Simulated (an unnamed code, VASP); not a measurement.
CuF3 in VASP and in the unnamed code

Contents of INCAR:

```
SYSTEM = CuF3
PREC = Accurate ; ENCUT = 520
EDIFF = 1E-6 ; ISMEAR = -5
SIGMA = 0.1 ; LREAL = .FALSE.
LASPH = .TRUE. ; NELM = 150
ALGO = Normal ; ISIF = 2
LWAVE = .FALSE. ; LCHARG = .TRUE.
ISPIN = 2 ; MAGMOM = 2 -2 0 0 0 0 0 0
LORBIT = 11 ; LMAXMIX = 4
GGA = PE ; LELF = .TRUE.
LVHAR = .TRUE. ; NBANDS = 46
```

The input KPOINTS:

```
Automatic mesh
0
G
  10 10 5
  0 0 0
```

POSCAR

```
CuF3
1.0
    3.7897726989      0.0000000000      3.7897726989
    0.0000000000      3.7897726989      3.7897726989
    0.0000000000      0.0000000000      7.5795453978
Cu F
2 6
Direct
    0.0000000000      0.0000000000      0.0000000000
    0.0000000000      0.0000000000      0.5000000000
    0.5000000000      0.0000000000      0.7500000000
    0.0000000000      0.0000000000      0.2500000000
    0.0000000000      0.5000000000      0.7500000000
    0.5000000000      0.0000000000      0.2500000000
    0.0000000000      0.0000000000      0.7500000000
    0.0000000000      0.5000000000      0.2500000000
```

Input for the unnamed code:

```yaml
crystal:
  lattice:
    - [3.7897726989, 0.0, 3.7897726989]
    - [0.0, 3.7897726989, 3.7897726989]
    - [0.0, 0.0, 7.5795453978]
  atoms:
    - { symbol: Cu, position: [0.0, 0.0, 0.0], spin: 2.0 }
    - { symbol: F, position: [0.5, 0.0, 0.75] }
    - { symbol: F, position: [0.0, 0.0, 0.25] }
    - { symbol: F, position: [0.0, 0.5, 0.75] }
    - { symbol: Cu, position: [0.0, 0.0, 0.5], spin: -2.0 }
    - { symbol: F, position: [0.5, 0.0, 0.25] }
    - { symbol: F, position: [0.0, 0.0, 0.75] }
    - { symbol: F, position: [0.0, 0.5, 0.25] }
basis:
  ecutwfc: "58.8 Ry"
  ecutrho_ratio: 4
kpoints:
  mp_grid: { grid: [10, 10, 5] }
hamiltonian:
  xc: pbe
scf:
  occupations: { method: tetrahedron }
output:
  forces: true
  stress: true
magnetization:
  spin_polarized: true
```

Alike in both runs: task single point; functional PBE; k mesh 10 × 10 × 5; occupations tetrahedron; collinear spin.

```csv
,VASP,unnamed code
version,VASP 6.6.1,unnamed code
potentials or method,"VASP PAW PBE potentials, release 64 (Cu, F)","scalar-relativistic, plane waves, PAW"
plane-wave cutoff (eV),520,800
valence electrons in the cell,64,80
```

|  | VASP | unnamed code | unnamed code less VASP |
| --- | --- | --- | --- |
| gap on the k mesh at the Fermi level (eV) | 0.26 | 0.34 | +0.075 |
| pressure (GPa) | 0.4 | 0.0 | -0.42 |
| net moment per atom (μB) | 0.00 | 0.00 | 0.000 |
| size of the moment on the site where the two differ most (μB) | 0.64 | 0.71 | +0.062 |

Site moments also hang on the region over which each program counts them. With one functional, cell and mesh, what is left measures potentials, basis and numerics. VASP's potentials hold 64 valence electrons a cell and the unnamed code's 80, so a difference there can come from the potentials and not from the codes. The unnamed code's warnings: band table not solved further, stability check not made, tetrahedron derivatives may miss energy slope.

Time and hardware:

|  | VASP | unnamed code |
| --- | --- | --- |
| wall time | not given | 16 s |
| run on | 1 core | 2 threads |
| processor | Intel Xeon 6975P-C (Granite Rapids) | Arm Neoverse V2 |
| launch command | `mpirun -np 1 vasp_std > vasp.out` | `dft run input.yaml --threads 2 --pin off --max-ram 2662MiB --backend cpu --events-out ev --progress --plain --runs-dir out` |

Each time is that of a single run on a shared host, so it is rough. A time includes anything else that the run computed. The unnamed code was a development build. These times show the scale of the cost.
